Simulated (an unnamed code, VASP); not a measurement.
**One calculation of Ga2GeO2, two programs**

```
CELL_PARAMETERS angstrom
5.62631 0.00000 0.00000
0.00000 5.62631 0.00000
0.00000 0.00000 4.52873
ATOMIC_POSITIONS crystal
Ga 0.50000 0.23133 0.00000
Ga 0.50000 0.76867 0.00000
Ga 0.76867 0.50000 0.50000
Ga 0.23133 0.50000 0.50000
Ge 0.00000 0.00000 0.75000
Ge 0.00000 0.00000 0.25000
O 0.27002 0.50000 0.00000
O 0.72998 0.50000 0.00000
O 0.50000 0.27002 0.50000
O 0.50000 0.72998 0.50000
```

Change from the starting cell: species swapped into the EuB2C2 type (P4_2/mmc, No. 131).

Alike in both runs: functional PBE; k mesh 8 × 8 × 8; occupations gaussian, width 0.1 eV; no spin polarisation.

The unnamed code relaxed the structure, and its values are those at the end. VASP's run is a single point on that final structure, the one shown.

```csv
,VASP,unnamed code
version,VASP 6.6.1,unnamed code
potentials or method,"VASP PAW PBE potentials, release 64 (Ga_d, Ge_d, O)","scalar-relativistic, plane waves, PAW"
plane-wave cutoff (eV),520,420
valence electrons in the cell,104,104
```

The unnamed code gave:

```
gap on the k mesh at the Fermi level (eV) : none
pressure (GPa)                            : 0.0
rms of the force components (eV/Å)        : 0.000
```

**Question.** Estimate VASP's values.

**Answer.** gap on the k mesh at the Fermi level (eV): none; pressure (GPa): 0.3; rms of the force components (eV/Å): 0.041.

A gap of «none» marks a metal or a gap that the smearing closes. With one functional, cell and mesh, what is left measures potentials, basis and numerics.

How long it took:

- unnamed code: 11 min of wall time on 1 thread of an Intel Xeon at 2.5 GHz (Skylake/Cascade Lake), started by `dft run input.yaml --threads 1 --pin off --max-ram 2560MiB --backend cpu --events-out ev --progress --plain --runs-dir out`.

Each time is that of a single run on a shared host, so it is rough. The unnamed code's time covers its whole relaxation, of 8 steps. The unnamed code was a development build.
